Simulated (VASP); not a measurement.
**RbTl2N: single point with PBE**

Crystal: RbTl2N.

```xyz
4
Lattice="4.7391 0.0000 0.0000 -2.3696 4.1042 0.0000 0.0000 0.0000 9.5312" Properties=species:S:1:pos:R:3 pbc="T T T"
Rb    2.3696    1.3681    0.0000
Tl    0.0000    0.0000    6.7969
Tl    0.0000    0.0000    2.7343
N     0.0000    0.0000    4.7656
```

The cell was generated, and may not be a known phase.

```yaml
Program: VASP 6.6.1
Task: single point
Functional: PBE
Potentials_or_basis: VASP PAW PBE potentials, release 64 (Rb_sv, Tl_d, N)
Cutoff: 600 eV
k_mesh: 4 × 4 × 2
Occupations: gaussian, width 0.15 eV
Spin: no spin polarisation
```

The pressure is 0.3 GPa and the largest force is 0.026 eV/Å. The band gap on the k mesh is 0.26 eV (least direct gap 0.43 eV).

Forces in eV/Å, atoms in the order of the input:
```
Rb   0.000  0.000  0.000
Tl   0.000  0.000 -0.026
Tl   0.000  0.000  0.026
N    0.000  0.000  0.000
```

Stress tensor (GPa, compression positive):
```
0.37 0.00 0.00
0.00 0.37 0.00
0.00 0.00 0.03
```

Levels at points of the mesh, in eV from the valence-band top:
```tsv
k point	band 17	band 18	band 19	band 20	band 21	band 22	band 23	band 24
(0.00, 0.00, 0.00)	-4.47	-0.50	-0.01	-0.01	1.09	3.97	3.97	4.01
(0.50, 0.00, 0.00)	-3.68	-1.06	-0.35	-0.16	0.82	1.30	2.87	2.95
(0.00, 0.00, 0.50)	-4.03	-1.52	0.00	0.00	2.54	3.53	3.53	3.97
(0.50, 0.00, 0.50)	-3.60	-0.94	-0.67	-0.17	0.26	1.95	3.14	3.23
```

Wall time 87 s on 1 thread of Intel Xeon 8481C, on a shared host, peak memory 0.38 GiB.

Caveat: spin-orbit coupling is left out, which moves the levels of the heavy elements. A k mesh can miss the band edges.
